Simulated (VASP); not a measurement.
# Os (Fm-3m) in VASP: further runs

Runs on Os. Level: LDA. Tasks: relaxation of cell and atoms.

Program: VASP 6.6.1. These are calculated values, not measurements. Logs are shortened: lines on timing, memory, paths and dates and some standing lists are left out, and cuts for length are marked.

## (1) The cell of the first run

The structure is cubic, space group Fm-3m (No. 225). Conventional cell: a = 3.820 Å, b = 3.820 Å, c = 3.820 Å, α = 90.00°, β = 90.00°, γ = 90.00°. Within 3.6 Å of Os (site symmetry m-3m) lie 12 Os at 2.70 Å.

This isn't the form of Os at room conditions, which is hcp.

## (2) Relaxation of cell and atoms, LDA

INCAR reads:

```
SYSTEM = Os
PREC = Accurate
ENCUT = 600
EDIFF = 1E-7
ISMEAR = 1
SIGMA = 0.05
LREAL = .False.
LASPH = .True.
NELM = 120
ALGO = Normal
ISIF = 3
LWAVE = .False.
LCHARG = .False.
IBRION = 2
NSW = 80
EDIFFG = -0.02
GGA_COMPAT = .False.
NELMIN = 4
```

KPOINTS reads:

```
Automatic mesh
0
Gamma
  5 5 5
  0 0 0
```

POSCAR reads:

```
Os
1.0
    3.8200000000      0.0000000000      0.0000000000
    0.0000000000      3.8200000000      0.0000000000
    0.0000000000      0.0000000000      3.8200000000
Os
4
Direct
    0.0000000000      0.0000000000      0.0000000000
    0.0000000000      0.5000000000      0.5000000000
    0.5000000000      0.0000000000      0.5000000000
    0.5000000000      0.5000000000      0.0000000000
```

Potentials or basis: VASP PAW LDA potentials, release 64 (Os).

Launch:

```bash
cat potpaw_LDA.64/Os/POTCAR > POTCAR
mpirun -np 1 vasp_std > vasp.out
```

OUTCAR:

```text
SYSTEM = Os
   PREC = Accurate
   ENCUT = 600
   EDIFF = 1E-7
   ISMEAR = 1
   LREAL = .False.
   LASPH = .True.
   NELM = 120
   ISIF = 3
   IBRION = 2
   NSW = 80
   EDIFFG = -0.02
   NELMIN = 4

 ion  position               nearest neighbor table
   1  0.000  0.000  0.000-   2 2.70   3 2.70   4 2.70   2 2.70   3 2.70   2 2.70   4 2.70   2 2.70
                             3 2.70   4 2.70   3 2.70   4 2.70
   2  0.000  0.500  0.500-   1 2.70   3 2.70   4 2.70   1 2.70   4 2.70   1 2.70   3 2.70   1 2.70
                             3 2.70   4 2.70   4 2.70   3 2.70
   3  0.500  0.000  0.500-   1 2.70   2 2.70   4 2.70   1 2.70   4 2.70   2 2.70   4 2.70   4 2.70
                             1 2.70   2 2.70   1 2.70   2 2.70
   4  0.500  0.500  0.000-   1 2.70   2 2.70   3 2.70   2 2.70   3 2.70   1 2.70   3 2.70   3 2.70
                             1 2.70   2 2.70   2 2.70   1 2.70

  LATTYP: Found a simple cubic cell.
 ALAT       =     3.8200000000

  Lattice vectors:

 A1 = (   3.8200000000,   0.0000000000,   0.0000000000)
 A2 = (   0.0000000000,   3.8200000000,   0.0000000000)
 A3 = (   0.0000000000,   0.0000000000,   3.8200000000)

Analysis of symmetry for initial positions (statically):
=====================================================================
 Subroutine PRICEL returns following result:

  LATTYP: Found a face centered cubic cell.
 ALAT       =     3.8200000000

  Lattice vectors:

 A1 = (   1.9100000000,  -1.9100000000,   0.0000000000)
 A2 = (   1.9100000000,   0.0000000000,   1.9100000000)
 A3 = (   0.0000000000,  -1.9100000000,   1.9100000000)

   4 primitive cells build up your supercell.

 Routine SETGRP: Setting up the symmetry group for a
 simple cubic supercell.

 Subroutine GETGRP returns: Found 48 space group operations
 (whereof 48 operations were pure point group operations)
 out of a pool of 48 trial point group operations.

The static configuration has the point symmetry O_h .

Analysis of symmetry for dynamics (positions and initial velocities):
=====================================================================
 Subroutine PRICEL returns following result:

  LATTYP: Found a face centered cubic cell.
 ALAT       =     3.8200000000

  Lattice vectors:

 A1 = (   1.9100000000,  -1.9100000000,   0.0000000000)
 A2 = (   1.9100000000,   0.0000000000,   1.9100000000)
 A3 = (   0.0000000000,  -1.9100000000,   1.9100000000)

   4 primitive cells build up your supercell.

 Routine SETGRP: Setting up the symmetry group for a
 simple cubic supercell.

 Subroutine GETGRP returns: Found 48 space group operations
 (whereof 48 operations were pure point group operations)
 out of a pool of 48 trial point group operations.

The dynamic configuration has the point symmetry O_h .

 Subroutine INISYM returns: Found 48 space group operations
 (whereof 48 operations are pure point group operations),
 and found     4 'primitive' translations

----------------------------------------------------------------------------------------

                                     Primitive cell

  volume of cell :      13.9357

  direct lattice vectors                    reciprocal lattice vectors
     1.910000000 -1.910000000  0.000000000     0.261780105 -0.261780105 -0.261780105
     1.910000000  0.000000000  1.910000000     0.261780105  0.261780105  0.261780105
     0.000000000 -1.910000000  1.910000000    -0.261780105 -0.261780105  0.261780105

  length of vectors
     2.701147904  2.701147904  2.701147904     0.453416442  0.453416442  0.453416442

  position of ions in fractional coordinates (direct lattice)
     0.000000000  0.000000000  0.000000000

  ion indices of the primitive-cell ions
   primitive index   ion index
                 1           1

----------------------------------------------------------------------------------------

 KPOINTS: Automatic mesh

Automatic generation of k-mesh.
 Grid dimensions read from file:
 generate k-points for:    5    5    5

 Generating k-lattice:

  Cartesian coordinates                     Fractional coordinates (reciprocal lattice)
     0.052356021  0.000000000  0.000000000     0.200000000  0.000000000  0.000000000
     0.000000000  0.052356021  0.000000000     0.000000000  0.200000000  0.000000000
     0.000000000  0.000000000  0.052356021     0.000000000  0.000000000  0.200000000

  Length of vectors
     0.052356021  0.052356021  0.052356021

  Shift w.r.t. Gamma in fractional coordinates (k-lattice)
     0.000000000  0.000000000  0.000000000

 Subroutine IBZKPT returns following result:
 ===========================================

 Found     10 irreducible k-points:

 Following reciprocal coordinates:
            Coordinates               Weight
  0.000000  0.000000  0.000000      1.000000
  0.200000  0.000000  0.000000      6.000000
  0.400000  0.000000  0.000000      6.000000
  0.200000  0.200000  0.000000     12.000000
  0.400000  0.200000  0.000000     24.000000
  0.400000  0.400000  0.000000     12.000000
  0.200000  0.200000  0.200000      8.000000
  0.400000  0.200000  0.200000     24.000000
  0.400000  0.400000  0.200000     24.000000
  0.400000  0.400000  0.400000      8.000000
   k-points           NKPTS =     10   k-points in BZ     NKDIM =     10   number of bands    NBANDS=     20
   number of dos      NEDOS =    301   number of ions     NIONS =      4
   total plane-waves  NPLWV =  32768
   dimension x,y,z NGX =    32 NGY =   32 NGZ =   32
   dimension x,y,z NGXF=    64 NGYF=   64 NGZF=   64
   ions per type =               4
   NGX,Y,Z   is equivalent  to a cutoff of  13.93, 13.93, 13.93 a.u.
   NGXF,Y,Z  is equivalent  to a cutoff of  27.85, 27.85, 27.85 a.u.
 SYSTEM =  Os
   PREC   = accura    normal or accurate (medium, high low for compatibility)
   ISTART =      0    job   : 0-new  1-cont  2-samecut
   ICHARG =      2    charge: 1-file 2-atom 10-const
   ISPIN  =      1    spin polarized calculation?
   LNONCOLLINEAR =      F non collinear calculations
   LSORBIT =      F    spin-orbit coupling
   LASPH  =      T    aspherical Exc in radial PAW
   ENCUT  =  600.0 eV  44.10 Ry    6.64 a.u.   7.63  7.63  7.63*2*pi/ulx,y,z
   NELM   =    120;   NELMIN=  4; NELMDL= -5     # of ELM steps
   EDIFF  = 0.1E-06   stopping-criterion for ELM
   LREAL  =      F    real-space projection
   EDIFFG = -.2E-01   stopping-criterion for IOM
   NSW    =     80    number of steps for IOM
   IBRION =      2    ionic relax: 0-MD 1-quasi-New 2-CG
   NFREE  =      1    steps in history (QN), initial steepest desc. (CG)
   ISIF   =      3    stress and relaxation
   ISYM   =      2    0-nonsym 1-usesym 2-fastsym
   POTIM  = 0.5000    time-step for ionic-motion
   TEBEG  =    0.0;   TEEND  =   0.0 temperature during run
   PSTRESS=    0.0 pullay stress
   NELECT =      32.0000    total number of electrons
   NUPDOWN=      -1.0000    fix difference up-down
   EMIN   =  10.00;   EMAX   =-10.00  energy-range for DOS
   EFERMI =   0.00;   METHOD = LEGACY
   ISMEAR =     1;   SIGMA  =   0.05  broadening in eV -4-tet -1-fermi 0-gaus
   EFERMI_NEDOS =   21; number of points for ismear=-14 and -15
   IALGO  =     38    algorithm
   IMIX   =      4    mixing-type and parameters
     AMIX     =   0.40;   BMIX     =  1.00
     AMIX_MAG =   1.60;   BMIX_MAG =  1.00
  volume/ion in A,a.u.               =      13.94        94.04
  Fermi-wavevector in a.u.,A,eV,Ry     =   1.360593  2.571147 25.187274  1.851212
  Thomas-Fermi vector in A             =   2.487242
   LORBIT       =      0    0 simple, 1 ext, 2 COOP (PROOUT), +10 PAW based schemes
   GGA     = CA    functional components
   LHFCALC =     F    Hartree Fock is set to
   AEXX    =    0.0000 exact exchange contribution
   IVDW    =     0    specifies the selected vdW correction
   LEPSILON=     F    determine dielectric tensor
   LRPA    =     F    only Hartree local field effects (RPA)
 conjugate gradient relaxation of ions
 non-spin polarized calculation
 Methfessel and Paxton  Order N= 1 SIGMA  =   0.05
  energy-cutoff  :      600.00
  volume of cell :       55.74
 maximum number of plane-waves:      1876
 NGX is ok and might be reduce to    32

--------------------------------------- Ionic step        1  -------------------------------------------

 number of electron      32.0000003 magnetization

 Free energy of the ion-electron system (eV)
  ---------------------------------------------------
  ext. energy  EPLUGINS =         0.00000000
  ---------------------------------------------------
  free energy    TOTEN  =       -49.86097597 eV

  energy without entropy =      -49.85964788  energy(sigma->0) =      -49.86053327

------------------------ aborting loop because EDIFF is reached ----------------------------------------

  FORCE on cell =-STRESS in cart. coord.  units (eV):
  Direction    XX          YY          ZZ          XY          YZ          ZX
  --------------------------------------------------------------------------------------
  -------------------------------------------------------------------------------------
  Total       -1.4376120     -1.4376120     -1.4376120     -0.0000000     -0.0000000     -0.0000000
  in kB      -41.3201767    -41.3201767    -41.3201767     -0.0000000     -0.0000000     -0.0000000
  external PRESSURE =     -41.3201767 kB  Pullay stress =       0.0000000 kB
[... 23 lines left out ...]
  energy  without entropy=      -49.8596478828  energy(sigma->0) =      -49.86053327

--------------------------------------- Ionic step        2  -------------------------------------------

 number of electron      32.0000002 magnetization

 E-fermi :  10.2116     XC(G=0): -14.4984

 val. band max:       10.1980874438   @ k =   0.4000   0.2000   0.2000
 cond. band min:      10.2224619248   @ k =   0.0000   0.0000   0.0000
 fundamental gap:      0.0243744809
 Fermi energy:        10.2115822380

 k-point     1 :       0.0000    0.0000    0.0000
  band No.  band energies     occupation
      1      -1.0992      2.00000
      2       1.9776      2.00000
      3       1.9776      2.00000
      4       1.9776      2.00000
      5       2.6871      2.00000
      6       2.6871      2.00000
[... 12 lines left out ...]
     19      13.6062      0.00000
[... 241 lines left out ...]
  energy  without entropy=      -49.7186225093  energy(sigma->0) =      -49.71940252

--------------------------------------- Ionic step        3  -------------------------------------------

 number of electron      32.0000004 magnetization

 Free energy of the ion-electron system (eV)
  ---------------------------------------------------
  ext. energy  EPLUGINS =         0.00000000
  ---------------------------------------------------
  free energy    TOTEN  =       -49.86780753 eV

  energy without entropy =      -49.86648321  energy(sigma->0) =      -49.86736609

 E-fermi :   9.5204     XC(G=0): -14.2532

 val. band max:        9.5105471286   @ k =   0.4000   0.2000   0.2000
 cond. band min:       9.5248729352   @ k =   0.0000   0.0000   0.0000
 fundamental gap:      0.0143258066
 Fermi energy:         9.5204044337

 k-point     1 :       0.0000    0.0000    0.0000
  band No.  band energies     occupation
      1      -1.3951      2.00000
      2       1.7695      2.00000
      3       1.7695      2.00000
      4       1.7695      2.00000
      5       2.4502      2.00000
      6       2.4502      2.00000
[... 12 lines left out ...]
     19      12.6749      0.00000
[... 237 lines left out ...]
  FREE ENERGIE OF THE ION-ELECTRON SYSTEM (eV)
  ---------------------------------------------------
  free  energy   TOTEN  =       -49.8678075321 eV

  energy  without entropy=      -49.8664832053  energy(sigma->0) =      -49.86736609

 reached required accuracy - stopping structural energy minimisation
```

Wall time 26 s (1 thread of Intel Xeon (Emerald Rapids), shared host); peak memory 0.17 GiB.

What came out:

- Free energy: -49.8678 eV
- Relaxed volume: 13.81 Å³/atom
- Relaxed cell: a = 3.808 Å, b = 3.808 Å, c = 3.808 Å, α = 90.00°, β = 90.00°, γ = 90.00°
- Space group after relaxing (to 0.1 Å): Fm-3m (No. 225)
- Energy gained by relaxing: 1.7 meV/atom
- Ionic steps: 3
- Pressure after relaxing: -0.1 GPa
- Band gap on the k mesh: zero (bands 16 and 17 overlap by 3.35 eV)

The path:
```tsv
step	energy change (eV)	largest force (eV/Å)	pressure (GPa)	volume (Å³)
1	0.0000	0.0000	-4.13	55.74
2	0.1412	0.0000	21.26	52.89
3	-0.0068	0.0000	-0.09	55.23
```

Final structure:
```yaml
crystal:
  lattice:
    - [3.80822, 0.00000, 0.00000]
    - [0.00000, 3.80822, 0.00000]
    - [0.00000, 0.00000, 3.80822]
  atoms:
    - { symbol: Os, position: [0.00000, 0.00000, 0.00000] }
    - { symbol: Os, position: [0.00000, 0.50000, 0.50000] }
    - { symbol: Os, position: [0.50000, 0.00000, 0.50000] }
    - { symbol: Os, position: [0.50000, 0.50000, 0.00000] }
```

Caveat: spin-orbit coupling is left out, which moves the levels of the heavy elements.

[end of part 1 of 2]
